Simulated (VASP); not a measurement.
Write the native input for VASP 6.6.1 that does the following.

```
Task                   : single point
Functional             : LDA
Potentials or basis    : VASP PAW PBE potentials, release 64 (Gd, O)
Cutoff                 : 600 eV
k mesh                 : 11 × 11 × 11
Occupations            : fermi-dirac, width 0.03 eV
Spin                   : collinear spin, ferromagnetic start
Starting moments       : [7.0, 0.0] μB
Dipole correction      : no
Further INCAR settings : ALGO = Normal; EDIFF = 1e-06; NBANDS = 23
```

The structure of GdO lies in POSCAR:

```
GdO
1.0
    0.0000000000      2.7000000000      2.7000000000
    2.7000000000      0.0000000000      2.7000000000
    2.7000000000      2.7000000000      0.0000000000
Gd O
1 1
Direct
    0.0000000000      0.0000000000      0.0000000000
    0.2500000000      0.2500000000      0.2500000000
```

The input as run:

INCAR

```
SYSTEM = GdO
  ALGO = Normal
  EDIFF = 1E-6
  ENCUT = 600
  GGA = CA
  GGA_COMPAT = .False.
  ISIF = 2
  ISMEAR = -1
  ISPIN = 2
  LASPH = .True.
  LCHARG = .False.
  LMAXMIX = 6
  LORBIT = 11
  LREAL = .False.
  LWAVE = .False.
  MAGMOM = 7 0
  NBANDS = 23
  NELM = 200
  PREC = Accurate
  SIGMA = 0.03
```

KPOINTS

```
k-points
0
Gamma
  11 11 11
  0 0 0
```

Potentials or basis: VASP PAW PBE potentials, release 64 (Gd, O).

Run with:

```console
$ cat potpaw_PBE.64/Gd/POTCAR potpaw_PBE.64/O/POTCAR > POTCAR
$ mpirun -np 1 vasp_std > vasp.out
```

It gave:

```
Pressure                                              : -7.1 GPa
Net moment                                            : 7.04 μB per cell
Site moments                                          : Gd +6.70; O -0.05 μB
Valence electrons inside the program's atomic spheres : Gd 15.23; O 4.95
```

Caveat: the cell stands under tension; the PAW data sets were made with another functional, which shifts forces and pressure a little; a cell with one magnetic atom can't hold antiferromagnetic order, which such compounds often take.

Run time: 3.4 min on 1 thread of Intel Xeon 8481C, with other jobs on the host, peak memory 0.24 GiB.
